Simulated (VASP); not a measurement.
# Al2O3 (R-3c) in VASP: single point with PBE

Aim: the single point of Al2O3 with PBE.

All numbers are computed with VASP 6.6.1; they aren't measurements. Logs are shortened: lines on timing, memory, paths and dates and some standing lists are left out, and cuts for length are marked.

## (1) The cell of the first run

Symmetry: R-3c, No. 167, trigonal system. Conventional cell: a = 4.805 Å, b = 4.805 Å, c = 13.116 Å, α = 90.00°, β = 90.00°, γ = 120.00°. Al (site symmetry 3) has 6 O at 1.87 to 1.99 Å within 2.5 Å. O (site symmetry 2) has 4 Al at 1.87 to 1.99 Å and 12 O at 2.55 to 2.89 Å within 2.9 Å.

## (2) Single point, PBE

The input, INCAR:

```
PREC = Accurate
ENCUT = 600
EDIFF = 1E-6
ISMEAR = 0
SIGMA = 0.1
LREAL = F
LASPH = T
NELM = 120
ALGO = Normal
ISIF = 2
LWAVE = F
LCHARG = F
GGA = PE
NBANDS = 35
GGA_COMPAT = F
```

The input, KPOINTS:

```
Automatic mesh
0
Gamma
  6 6 6
```

The input, POSCAR:

```
Al2O3
1.0
    2.4025135000      1.3870918800      4.3720846200
   -2.4025135000      1.3870918800      4.3720846200
    0.0000000000     -2.7741837500      4.3720846200
Al O
4 6
Direct
    0.1479039900      0.1479039900      0.1479039900
    0.3520959900      0.3520959900      0.3520959900
    0.6479039800      0.6479039800      0.6479039800
    0.8520960200      0.8520960200      0.8520960200
    0.9438545100      0.5561454900      0.2500000000
    0.4438545100      0.7500000000      0.0561455000
    0.5561454900      0.2500000000      0.9438545100
    0.2500000000      0.9438545100      0.5561454900
    0.7500000000      0.0561455000      0.4438545100
    0.0561455000      0.4438545100      0.7500000000
```

Potentials or basis: VASP PAW PBE potentials, release 64 (Al, O).

Started as:

```
> cat potpaw_PBE.64/Al/POTCAR potpaw_PBE.64/O/POTCAR > POTCAR
> mpirun -np 1 vasp_std > vasp.out
```

OUTCAR:

```text
PREC = Accurate
   ENCUT = 600
   EDIFF = 1E-6
   ISMEAR = 0
   LREAL = F
   LASPH = T
   NELM = 120
   ISIF = 2
   GGA = PE

 ion  position               nearest neighbor table
   1  0.148  0.148  0.148-   6 1.87  10 1.87   9 1.87   5 1.99   8 1.99   7 1.99   2 2.68   4 2.82
                             4 2.82   4 2.82   2 3.25   2 3.25   2 3.25
   2  0.352  0.352  0.352-   9 1.87  10 1.87   6 1.87   5 1.99   7 1.99   8 1.99   1 2.68   3 2.82
                             3 2.82   3 2.82   1 3.25   1 3.25   1 3.25
   3  0.648  0.648  0.648-   8 1.87   5 1.87   7 1.87  10 1.99   6 1.99   9 1.99   4 2.68   2 2.82
                             2 2.82   2 2.82   4 3.25   4 3.25   4 3.25
   4  0.852  0.852  0.852-   7 1.87   5 1.87   8 1.87  10 1.99   9 1.99   6 1.99   3 2.68   1 2.82
                             1 2.82   1 2.82   3 3.25   3 3.25   3 3.25
   5  0.944  0.556  0.250-   3 1.87   4 1.87   2 1.99   1 1.99
   6  0.444  0.750  0.056-   1 1.87   2 1.87   4 1.99   3 1.99
   7  0.556  0.250  0.944-   4 1.87   3 1.87   2 1.99   1 1.99
   8  0.250  0.944  0.556-   3 1.87   4 1.87   2 1.99   1 1.99
   9  0.750  0.056  0.444-   1 1.87   2 1.87   4 1.99   3 1.99
  10  0.056  0.444  0.750-   1 1.87   2 1.87   4 1.99   3 1.99

  LATTYP: Found a trigonal (rhomboedric) cell.
 ALAT       =     5.1779550911
 COS(alpha) =     0.5694286439

  Lattice vectors:

 A1 = (   2.4025135000,   1.3870918800,   4.3720846200)
 A2 = (  -2.4025135000,   1.3870918800,   4.3720846200)
 A3 = (   0.0000000000,  -2.7741837500,   4.3720846200)

Analysis of symmetry for initial positions (statically):
=====================================================================
 Subroutine PRICEL returns:
 Original cell was already a primitive cell.

 Routine SETGRP: Setting up the symmetry group for a
 trigonal (rhombohedral) supercell.

 Subroutine GETGRP returns: Found 12 space group operations
 (whereof  6 operations were pure point group operations)
 out of a pool of 12 trial point group operations.

The static configuration has the point symmetry S_6 .
 The point group associated with its full space group is D_3d.

Analysis of symmetry for dynamics (positions and initial velocities):
=====================================================================
 Subroutine PRICEL returns:
 Original cell was already a primitive cell.

 Routine SETGRP: Setting up the symmetry group for a
 trigonal (rhombohedral) supercell.

 Subroutine GETGRP returns: Found 12 space group operations
 (whereof  6 operations were pure point group operations)
 out of a pool of 12 trial point group operations.

The dynamic configuration has the point symmetry S_6 .
 The point group associated with its full space group is D_3d.
[... 128 lines left out ...]
   EMIN   =  10.00;   EMAX   =-10.00  energy-range for DOS
   EFERMI =   0.00;   METHOD = LEGACY
   ISMEAR =     0;   SIGMA  =   0.10  broadening in eV -4-tet -1-fermi 0-gaus
   EFERMI_NEDOS =   21; number of points for ismear=-14 and -15
   IALGO  =     38    algorithm
   IMIX   =      4    mixing-type and parameters
     AMIX     =   0.40;   BMIX     =  1.00
     AMIX_MAG =   1.60;   BMIX_MAG =  1.00
  volume/ion in A,a.u.               =       8.74        58.99
  Fermi-wavevector in a.u.,A,eV,Ry     =   1.340556  2.533283 24.450898  1.797090
  Thomas-Fermi vector in A             =   2.468859
   LORBIT       =      0    0 simple, 1 ext, 2 COOP (PROOUT), +10 PAW based schemes
   GGA     = PE    functional components
   LHFCALC =     F    Hartree Fock is set to
   AEXX    =    0.0000 exact exchange contribution
   IVDW    =     0    specifies the selected vdW correction
   LEPSILON=     F    determine dielectric tensor
   LRPA    =     F    only Hartree local field effects (RPA)
 non-spin polarized calculation
 Gauss-broadening in eV      SIGMA  =   0.10
  energy-cutoff  :      600.00
  volume of cell :       87.42
 maximum number of plane-waves:      2964
 NGX is ok and might be reduce to    42

 number of electron      47.9999999 magnetization

 Free energy of the ion-electron system (eV)
  ---------------------------------------------------
  ext. energy  EPLUGINS =         0.00000000
  ---------------------------------------------------
  free energy    TOTEN  =       -74.83202302 eV

  energy without entropy =      -74.83202302  energy(sigma->0) =      -74.83202302

 E-fermi :   6.3090     XC(G=0): -11.5478

 val. band max:        5.8174477620   @ k =   0.0000   0.0000   0.0000
 cond. band min:      11.6950261695   @ k =   0.0000   0.0000   0.0000
 fundamental gap:      5.8775784074
 Fermi energy:         6.3089959782

 k-point     1 :       0.0000    0.0000    0.0000
  band No.  band energies     occupation
      1     -13.2086      2.00000
      2     -10.9816      2.00000
      3     -10.7161      2.00000
      4     -10.7161      2.00000
      5     -10.4088      2.00000
      6     -10.4088      2.00000
[... 901 lines left out ...]
     34      19.0416      0.00000
     35      19.1478      0.00000

 [... further k-points ...]

------------------------ aborting loop because EDIFF is reached ----------------------------------------

  FORCE on cell =-STRESS in cart. coord.  units (eV):
  Direction    XX          YY          ZZ          XY          YZ          ZX
  --------------------------------------------------------------------------------------
  -------------------------------------------------------------------------------------
  Total        0.0273001      0.0273001     -0.0309985      0.0000000     -0.0000000      0.0000000
  in kB        0.5003389      0.5003389     -0.5681198      0.0000000     -0.0000000      0.0000000
  external PRESSURE =       0.1441860 kB  Pullay stress =       0.0000000 kB

 VOLUME and BASIS-vectors are now :
 -----------------------------------------------------------------------------
  energy-cutoff  :      600.00
  volume of cell :       87.42
      direct lattice vectors                 reciprocal lattice vectors
     2.402513500  1.387091880  4.372084620     0.208115376  0.120155463  0.076241281
    -2.402513500  1.387091880  4.372084620    -0.208115376  0.120155463  0.076241281
     0.000000000 -2.774183750  4.372084620     0.000000000 -0.240310926  0.076241281

 POSITION                                       TOTAL-FORCE (eV/Angst)
 -----------------------------------------------------------------------------------
      0.00000      0.00000      1.93995         0.000000     -0.000000     -0.011909
      0.00000      0.00000      4.61818         0.000000      0.000000      0.011909
      0.00000      0.00000      8.49807         0.000000     -0.000000     -0.011909
      0.00000      0.00000     11.17631         0.000000      0.000000      0.011909
      0.93148      1.38709      7.65115        -0.004969     -0.000000      0.000000
     -0.73552      1.50023      5.46511        -0.002485     -0.004304      0.000000
      0.73552     -1.50023      7.65115         0.002485      0.004304      0.000000
     -1.66699      0.11314      7.65115         0.002485     -0.004304      0.000000
      1.66699     -0.11314      5.46511        -0.002485      0.004304      0.000000
     -0.93148     -1.38709      5.46511         0.004969     -0.000000      0.000000
 -----------------------------------------------------------------------------------
    total drift:                                0.000072     -0.000000      0.000496

  FREE ENERGIE OF THE ION-ELECTRON SYSTEM (eV)
  ---------------------------------------------------
  free  energy   TOTEN  =       -74.8320230225 eV

  energy  without entropy=      -74.8320230225  energy(sigma->0) =      -74.83202302
```

stdout:

```text
POSCAR found type information on POSCAR AlO
 POSCAR found :  2 types and      10 ions
 scaLAPACK will be used
 LDA part: xc-table for (Slater+PW92), standard interpolation
 POSCAR, INCAR and KPOINTS ok, starting setup
 FFT: planning ... GRIDC
 FFT: planning ... GRID_SOFT
 FFT: planning ... GRID
 WAVECAR not read
 entering main loop
```

Run time: 2.6 min. Hardware: 1 thread of Intel Xeon 8481C, shared host; peak memory 0.29 GiB.

Results:

* Free energy: -74.8320 eV
* Pressure: 0.0 GPa
* Largest force: 0.012 eV/Å
* Band gap on the k mesh: 5.88 eV

Forces on the atoms (eV/Å):
```
Al   0.000  0.000 -0.012
Al   0.000  0.000  0.012
Al   0.000  0.000 -0.012
Al   0.000  0.000  0.012
O   -0.005  0.000  0.000
O   -0.002 -0.004  0.000
O    0.002  0.004  0.000
O    0.002 -0.004  0.000
O   -0.002  0.004  0.000
O    0.005  0.000  0.000
```

Stress tensor (GPa, compression positive):
```
 0.05  0.00  0.00
 0.00  0.05  0.00
 0.00  0.00 -0.06
```
